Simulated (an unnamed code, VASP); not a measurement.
# Two plane-wave programs on SiC

```
Si C
1.0
     3.14662    0.00000    0.00000
    -1.57331    2.72506    0.00000
     0.00000    0.00000   15.43993
Si C
6 6
Direct
  0.00000 0.00000 0.12504
  0.00000 0.00000 0.62504
  0.33333 0.66667 0.29184
  0.66667 0.33333 0.79179
  0.33333 0.66667 0.95833
  0.66667 0.33333 0.45829
  0.00000 0.00000 0.99871
  0.00000 0.00000 0.50066
  0.33333 0.66667 0.16774
  0.66667 0.33333 0.66592
  0.33333 0.66667 0.83425
  0.66667 0.33333 0.33238
```

Change from the starting cell: mode 32 frozen in at -0.015 Å, equal normal strain along x, y and z +0.0167.

Alike in both runs: task single point; functional PBE; k mesh 12 × 12 × 2; occupations gaussian, width 0.05 eV; no spin polarisation.

|  | VASP | unnamed code |
| --- | --- | --- |
| version | VASP 6.6.1 | unnamed code |
| potentials or method | VASP PAW PBE potentials, release 64 (Si, C) | scalar-relativistic, plane waves, PAW |
| plane-wave cutoff (eV) | 520 | 520 |
| valence electrons in the cell | 48 | 48 |

|  | VASP | unnamed code | unnamed code less VASP |
| --- | --- | --- | --- |
| gap on the k mesh at the Fermi level (eV) | 2.04 | 2.04 | +0.002 |
| least direct gap on the mesh (eV) | 3.12 | 3.12 | +0.004 |
| pressure (GPa) | -9.6 | -9.6 | +0.01 |
| traceless stress, the component that is largest in VASP (GPa) | 0.09 | 0.09 | -0.001 |
| rms of the force components (eV/Å) | 0.155 | 0.155 | 0.0000 |

Atom by atom the forces differ by 0.000 eV/Å (rms over components). With one functional, cell and mesh, what is left measures potentials, basis and numerics.

Cost of the runs:

- unnamed code: 11 s of wall time on 4 threads of an Arm Neoverse N1, started by `dft run input.yaml --threads 4 --pin off --max-ram 8192MiB --backend cpu --events-out ev --progress --plain --runs-dir out`.

Each time is that of a single run on a host shared with other jobs, which can slow it. A time includes anything else that the run computed. The unnamed code was a development build.
